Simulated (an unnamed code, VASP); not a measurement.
**Two plane-wave programs on La3AsPt2**

```
La As Pt
1.0
     6.63361    0.00000    0.00000
    -3.31681    5.74488    0.00000
     0.00000    0.00000    3.58986
La As Pt
3 1 2
Direct
  0.50000 0.00000 0.50000
  0.50000 0.50000 0.50000
  0.00000 0.50000 0.50000
  0.00000 0.00000 0.00000
  0.33333 0.66667 0.00000
  0.66667 0.33333 0.00000
```

Change from the starting cell: species swapped into the CeB2Ru3 type (P6/mmm, No. 191).

Alike in both runs: task relaxation of cell and atoms; functional PBE; k mesh 3 × 3 × 6; occupations gaussian, width 0.1 eV; no spin polarisation.

|  | VASP | unnamed code |
| --- | --- | --- |
| version | VASP 6.6.1 | unnamed code |
| potentials or method | VASP PAW PBE potentials, release 64 (La, As, Pt) | scalar-relativistic, plane waves, PAW |
| plane-wave cutoff (eV) | 600 | 420 |
| valence electrons in the cell | 58 | 84 |

```csv
,VASP,unnamed code,unnamed code less VASP
"gap on the k mesh at the Fermi level, each at its own relaxed structure (eV)",none,none,-
relaxed volume (Å³/atom),32.13,32.06,-0.068
relaxed length of the cell vector where the two differ most in proportion (Å),7.484,7.469,-0.0148
```

A gap of «none» marks a metal or a gap that the smearing closes. VASP's potentials hold 58 valence electrons a cell and the unnamed code's 84, so a difference there can come from the potentials and not from the codes.

The k mesh is coarse, so the values compare programs but aren't converged. Spin-orbit coupling is off throughout. Noted on VASP's run: the volume moved by over 15 %.

How long it took:

|  | VASP | unnamed code |
| --- | --- | --- |
| wall time | not given | 125 s |
| run on | 1 core | 1 thread |
| processor | virtual AMD Turin | Arm Neoverse N1 |
| launch command | `mpirun -np 1 vasp_std > vasp.out` | `dft run input.yaml --threads 1 --pin off --max-ram 2560MiB --backend cpu --events-out ev --progress --plain --runs-dir out` |

Each run was timed once on a shared host, so it is rough. The unnamed code's time covers its whole relaxation, of 8 steps. The unnamed code was a development build.
